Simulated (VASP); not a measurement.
# Na2Te2H (Fd-3m) in VASP: single point with PBE

Aim: the single point of Na2Te2H with PBE.

All numbers are computed with VASP 6.6.1; they aren't measurements. Logs are shortened: lines on timing, memory, paths and dates and some standing lists are left out, and cuts for length are marked.

### 1 The cell of the first run

Symmetry: Fd-3m, No. 227, cubic system. The conventional cell has a = 10.050 Å, b = 10.050 Å, c = 10.050 Å, α = 90.00°, β = 90.00°, γ = 90.00°. Within 4.7 Å of Na (site symmetry -3m) lie 6 Na at 3.55 Å and 6 Te at 3.55 Å and 6 H at 4.17 Å. Within 2.9 Å of Te (site symmetry -3m) lie 2 H at 2.18 Å. Within 2.9 Å of H (site symmetry -43m) lie 4 Te at 2.18 Å.

The cell was generated, and may not be a known phase.

### 2 Single point, PBE

Input file INCAR:

```
ALGO     = Normal         # electronic algorithm
EDIFF    = 1E-6           # SCF threshold, eV
ENCUT    = 500            # plane-wave cutoff, eV
GGA      = PE             # functional
GGA_COMPAT= False        
ISIF     = 2              # what is computed and relaxed
ISMEAR   = 0              # smearing method
LASPH    = True           # aspherical terms in the spheres
LCHARG   = False          # write CHGCAR
LREAL    = False          # projectors in reciprocal space
LWAVE    = False          # write WAVECAR
NBANDS   = 38             # bands
NELM     = 120            # most SCF steps
PREC     = Accurate       # precision mode
SIGMA    = 0.2            # smearing width, eV
```

Input file KPOINTS:

```
k-points
0
Gamma
  3 3 3
```

Input file POSCAR:

```
Na2Te2H
1.0
    0.0000000000      5.0251621500      5.0251621500
    5.0251621500      0.0000000000      5.0251621500
    5.0251621500      5.0251621500      0.0000000000
Na Te H
4 4 2
Direct
    0.6250000000      0.6250000000      0.6250000000
    0.6250000000      0.6250000000      0.1250000000
    0.6250000000      0.1250000000      0.6250000000
    0.1250000000      0.6250000000      0.6250000000
    0.1250000000      0.1250000000      0.1250000000
    0.1250000000      0.1250000000      0.6250000000
    0.1250000000      0.6250000000      0.1250000000
    0.6250000000      0.1250000000      0.1250000000
    0.2500000000      0.2500000000      0.2500000000
    0.0000000000      0.0000000000      0.0000000000
```

Potentials or basis: VASP PAW PBE potentials, release 64 (Na_pv, Te, H).

On the command line:

```bash
$ cat potpaw_PBE.64/Na_pv/POTCAR potpaw_PBE.64/Te/POTCAR potpaw_PBE.64/H/POTCAR > POTCAR
$ mpirun -np 1 vasp_std > vasp.out
```

OUTCAR:

```text
EDIFF = 1E-6
   ENCUT = 500
   GGA = PE
   ISIF = 2
   ISMEAR = 0
   LASPH = True
   LREAL = False
   NELM = 120
   PREC = Accurate

 ion  position               nearest neighbor table
   1  0.625  0.625  0.625-
   2  0.625  0.625  0.125-
   3  0.625  0.125  0.625-
   4  0.125  0.625  0.625-
   5  0.125  0.125  0.125-   9 2.18  10 2.18   8 3.55   6 3.55   7 3.55   6 3.55   7 3.55   8 3.55

   6  0.125  0.125  0.625-   9 2.18  10 2.18   5 3.55   5 3.55   7 3.55   8 3.55   7 3.55   8 3.55

   7  0.125  0.625  0.125-   9 2.18  10 2.18   5 3.55   6 3.55   5 3.55   6 3.55   8 3.55   8 3.55

   8  0.625  0.125  0.125-   9 2.18  10 2.18   5 3.55   6 3.55   7 3.55   5 3.55   6 3.55   7 3.55

   9  0.250  0.250  0.250-   5 2.18   6 2.18   7 2.18   8 2.18
  10  0.000  0.000  0.000-   5 2.18   6 2.18   7 2.18   8 2.18

  LATTYP: Found a face centered cubic cell.
 ALAT       =    10.0503243000

  Lattice vectors:

 A1 = (   0.0000000000,   5.0251621500,   5.0251621500)
 A2 = (   5.0251621500,   0.0000000000,   5.0251621500)
 A3 = (   5.0251621500,   5.0251621500,   0.0000000000)

Analysis of symmetry for initial positions (statically):
=====================================================================
 Subroutine PRICEL returns:
 Original cell was already a primitive cell.

 Routine SETGRP: Setting up the symmetry group for a
 face centered cubic supercell.

 Subroutine GETGRP returns: Found 48 space group operations
 (whereof 24 operations were pure point group operations)
 out of a pool of 48 trial point group operations.

The static configuration has the point symmetry T_d .
 The point group associated with its full space group is O_h .

Analysis of symmetry for dynamics (positions and initial velocities):
=====================================================================
 Subroutine PRICEL returns:
 Original cell was already a primitive cell.

 Routine SETGRP: Setting up the symmetry group for a
 face centered cubic supercell.

 Subroutine GETGRP returns: Found 48 space group operations
 (whereof 24 operations were pure point group operations)
 out of a pool of 48 trial point group operations.

The dynamic configuration has the point symmetry T_d .
 The point group associated with its full space group is O_h .

 Subroutine INISYM returns: Found 48 space group operations
 (whereof 24 operations are pure point group operations),
 and found     1 'primitive' translations

----------------------------------------------------------------------------------------

                                     Primitive cell

  volume of cell :     253.7933

  direct lattice vectors                    reciprocal lattice vectors
     0.000000000  5.025162150  5.025162150    -0.099499277  0.099499277  0.099499277
     5.025162150  0.000000000  5.025162150     0.099499277 -0.099499277  0.099499277
     5.025162150  5.025162150  0.000000000     0.099499277  0.099499277 -0.099499277

  length of vectors
     7.106652466  7.106652466  7.106652466     0.172337803  0.172337803  0.172337803

  position of ions in fractional coordinates (direct lattice)
     0.625000000  0.625000000  0.625000000
     0.625000000  0.625000000  0.125000000
     0.625000000  0.125000000  0.625000000
     0.125000000  0.625000000  0.625000000
     0.125000000  0.125000000  0.125000000
     0.125000000  0.125000000  0.625000000
     0.125000000  0.625000000  0.125000000
     0.625000000  0.125000000  0.125000000
     0.250000000  0.250000000  0.250000000
     0.000000000  0.000000000  0.000000000

  ion indices of the primitive-cell ions
   primitive index   ion index
                 1           1
                 2           2
                 3           3
                 4           4
                 5           5
                 6           6
                 7           7
                 8           8
                 9           9
                10          10

----------------------------------------------------------------------------------------

 KPOINTS: k-points

Automatic generation of k-mesh.
 Grid dimensions read from file:
 generate k-points for:    3    3    3

 Generating k-lattice:

  Cartesian coordinates                     Fractional coordinates (reciprocal lattice)
    -0.033166426  0.033166426  0.033166426     0.333333333  0.000000000  0.000000000
     0.033166426 -0.033166426  0.033166426     0.000000000  0.333333333  0.000000000
     0.033166426  0.033166426 -0.033166426     0.000000000  0.000000000  0.333333333

  Length of vectors
     0.057445934  0.057445934  0.057445934

  Shift w.r.t. Gamma in fractional coordinates (k-lattice)
     0.000000000  0.000000000  0.000000000

 Subroutine IBZKPT returns following result:
 ===========================================

 Found      4 irreducible k-points:

 Following reciprocal coordinates:
            Coordinates               Weight
  0.000000  0.000000  0.000000      1.000000
  0.333333  0.000000  0.000000      8.000000
  0.333333  0.333333  0.000000      6.000000
 -0.333333  0.333333  0.000000     12.000000
   k-points           NKPTS =      4   k-points in BZ     NKDIM =      4   number of bands    NBANDS=     38
   number of dos      NEDOS =    301   number of ions     NIONS =     10
   total plane-waves  NPLWV = 157464
   dimension x,y,z NGX =    54 NGY =   54 NGZ =   54
   dimension x,y,z NGXF=   108 NGYF=  108 NGZF=  108
   ions per type =               4   4   2
   NGX,Y,Z   is equivalent  to a cutoff of  12.63, 12.63, 12.63 a.u.
   NGXF,Y,Z  is equivalent  to a cutoff of  25.26, 25.26, 25.26 a.u.
 SYSTEM =  unknown system
   PREC   = accura    normal or accurate (medium, high low for compatibility)
   ISTART =      0    job   : 0-new  1-cont  2-samecut
   ICHARG =      2    charge: 1-file 2-atom 10-const
   ISPIN  =      1    spin polarized calculation?
   LNONCOLLINEAR =      F non collinear calculations
   LSORBIT =      F    spin-orbit coupling
   LASPH  =      T    aspherical Exc in radial PAW
   ENCUT  =  500.0 eV  36.75 Ry    6.06 a.u.  12.96 12.96 12.96*2*pi/ulx,y,z
   NELM   =    120;   NELMIN=  2; NELMDL= -5     # of ELM steps
   EDIFF  = 0.1E-05   stopping-criterion for ELM
   LREAL  =      F    real-space projection
   EDIFFG = 0.1E-04   stopping-criterion for IOM
   NSW    =      0    number of steps for IOM
   IBRION =     -1    ionic relax: 0-MD 1-quasi-New 2-CG
   NFREE  =      0    steps in history (QN), initial steepest desc. (CG)
   ISIF   =      2    stress and relaxation
   ISYM   =      2    0-nonsym 1-usesym 2-fastsym
   POTIM  = 0.5000    time-step for ionic-motion
   TEBEG  =    0.0;   TEEND  =   0.0 temperature during run
   PSTRESS=    0.0 pullay stress
   NELECT =      54.0000    total number of electrons
   NUPDOWN=      -1.0000    fix difference up-down
   EMIN   =  10.00;   EMAX   =-10.00  energy-range for DOS
   EFERMI =   0.00;   METHOD = LEGACY
   ISMEAR =     0;   SIGMA  =   0.20  broadening in eV -4-tet -1-fermi 0-gaus
   EFERMI_NEDOS =   21; number of points for ismear=-14 and -15
   IALGO  =     38    algorithm
   IMIX   =      4    mixing-type and parameters
     AMIX     =   0.40;   BMIX     =  1.00
     AMIX_MAG =   1.60;   BMIX_MAG =  1.00
  volume/ion in A,a.u.               =      25.38       171.27
  Fermi-wavevector in a.u.,A,eV,Ry     =   0.977341  1.846906 12.996216  0.955195
  Thomas-Fermi vector in A             =   2.108031
   LORBIT       =      0    0 simple, 1 ext, 2 COOP (PROOUT), +10 PAW based schemes
   GGA     = PE    functional components
   LHFCALC =     F    Hartree Fock is set to
   AEXX    =    0.0000 exact exchange contribution
   IVDW    =     0    specifies the selected vdW correction
   LEPSILON=     F    determine dielectric tensor
   LRPA    =     F    only Hartree local field effects (RPA)
 non-spin polarized calculation
 Gauss-broadening in eV      SIGMA  =   0.20
  energy-cutoff  :      500.00
  volume of cell :      253.79
 maximum number of plane-waves:      6459
 NGX is ok and might be reduce to    54

 number of electron      53.9999959 magnetization

 Free energy of the ion-electron system (eV)
  ---------------------------------------------------
  ext. energy  EPLUGINS =         0.00000000
  ---------------------------------------------------
  free energy    TOTEN  =       -24.41939750 eV

  energy without entropy =      -24.31158566  energy(sigma->0) =      -24.36549158

 E-fermi :   4.0969     XC(G=0):  -8.2816

 val. band max:        4.0443443416   @ k =   0.3333   0.0000   0.0000
 cond. band min:       4.1804629173   @ k =   0.3333   0.0000   0.0000
 fundamental gap:      0.1361185757
 Fermi energy:         4.0969194269

 k-point     1 :       0.0000    0.0000    0.0000
  band No.  band energies     occupation
      1     -21.2785      2.00000
      2     -21.2375      2.00000
      3     -21.2375      2.00000
      4     -21.2375      2.00000
      5     -21.1705      2.00000
      6     -21.1705      2.00000
[... 30 lines left out ...]
     37       8.9052      0.00000
     38       8.9052      0.00000

 k-point     2 :       0.3333    0.0000    0.0000
  band No.  band energies     occupation
      1     -21.2714      2.00000
      2     -21.2432      2.00000
      3     -21.2367      2.00000
      4     -21.2367      2.00000
      5     -21.1694      2.00000
      6     -21.1694      2.00000
[... 30 lines left out ...]
     37       8.8173      0.00000
     38       8.8173      0.00000

 k-point     3 :       0.3333    0.3333    0.0000
  band No.  band energies     occupation
      1     -21.2678      2.00000
      2     -21.2472      2.00000
      3     -21.2360      2.00000
      4     -21.2360      2.00000
      5     -21.1701      2.00000
      6     -21.1683      2.00000
[... 30 lines left out ...]
     37       8.4701      0.00000
     38       8.6329      0.00000

 k-point     4 :      -0.3333    0.3333    0.0000
  band No.  band energies     occupation
      1     -21.2627      2.00000
      2     -21.2519      2.00000
      3     -21.2360      2.00000
      4     -21.2355      2.00000
      5     -21.1696      2.00000
      6     -21.1692      2.00000
[... 30 lines left out ...]
     37       8.2455      0.00000
     38       8.9307      0.00000

------------------------ aborting loop because EDIFF is reached ----------------------------------------

  FORCE on cell =-STRESS in cart. coord.  units (eV):
  Direction    XX          YY          ZZ          XY          YZ          ZX
  --------------------------------------------------------------------------------------
  -------------------------------------------------------------------------------------
  Total        0.9784457      0.9784457      0.9784457      0.0000000      0.0000000      0.0000000
  in kB        6.1768504      6.1768504      6.1768504      0.0000000      0.0000000      0.0000000
  external PRESSURE =       6.1768504 kB  Pullay stress =       0.0000000 kB

 VOLUME and BASIS-vectors are now :
 -----------------------------------------------------------------------------
  energy-cutoff  :      500.00
  volume of cell :      253.79
      direct lattice vectors                 reciprocal lattice vectors
     0.000000000  5.025162150  5.025162150    -0.099499277  0.099499277  0.099499277
     5.025162150  0.000000000  5.025162150     0.099499277 -0.099499277  0.099499277
     5.025162150  5.025162150  0.000000000     0.099499277  0.099499277 -0.099499277

 POSITION                                       TOTAL-FORCE (eV/Angst)
 -----------------------------------------------------------------------------------
      6.28145      6.28145      6.28145        -0.000000     -0.000000      0.000000
      3.76887      3.76887      6.28145        -0.000000     -0.000000      0.000000
      3.76887      6.28145      3.76887        -0.000000     -0.000000      0.000000
      6.28145      3.76887      3.76887        -0.000000     -0.000000      0.000000
      1.25629      1.25629      1.25629        -0.000000     -0.000000      0.000000
      3.76887      3.76887      1.25629        -0.000000     -0.000000      0.000000
      3.76887      1.25629      3.76887        -0.000000     -0.000000      0.000000
      1.25629      3.76887      3.76887        -0.000000     -0.000000      0.000000
      2.51258      2.51258      2.51258         0.000000      0.000000     -0.000000
      0.00000      0.00000      0.00000         0.000000      0.000000      0.000000
 -----------------------------------------------------------------------------------
    total drift:                                0.000000      0.000000      0.000000

  FREE ENERGIE OF THE ION-ELECTRON SYSTEM (eV)
  ---------------------------------------------------
  free  energy   TOTEN  =       -24.4193975049 eV

  energy  without entropy=      -24.3115856578  energy(sigma->0) =      -24.36549158
```

Wall time 1.7 min (1 thread of Intel Xeon (Emerald Rapids), shared host); peak memory 0.38 GiB.

Results:

```yaml
Free_energy: -24.4194 eV
Pressure: 0.6 GPa
Band_gap_on_the_k_mesh: 0.14 eV
```

Levels at points of the mesh, in eV from the valence-band top:
```
           k point  band 23  band 24  band 25  band 26  band 27  band 28  band 29  band 30  band 31  band 32
(0.00, 0.00, 0.00)    -2.76    -0.38    -0.02    -0.02    -0.02     0.42     0.42     0.42     0.98     1.51
```

Caveat: spin-orbit coupling is left out, which moves the levels of the heavy elements; an odd mesh through Γ misses points on the zone boundary, where band edges can lie.
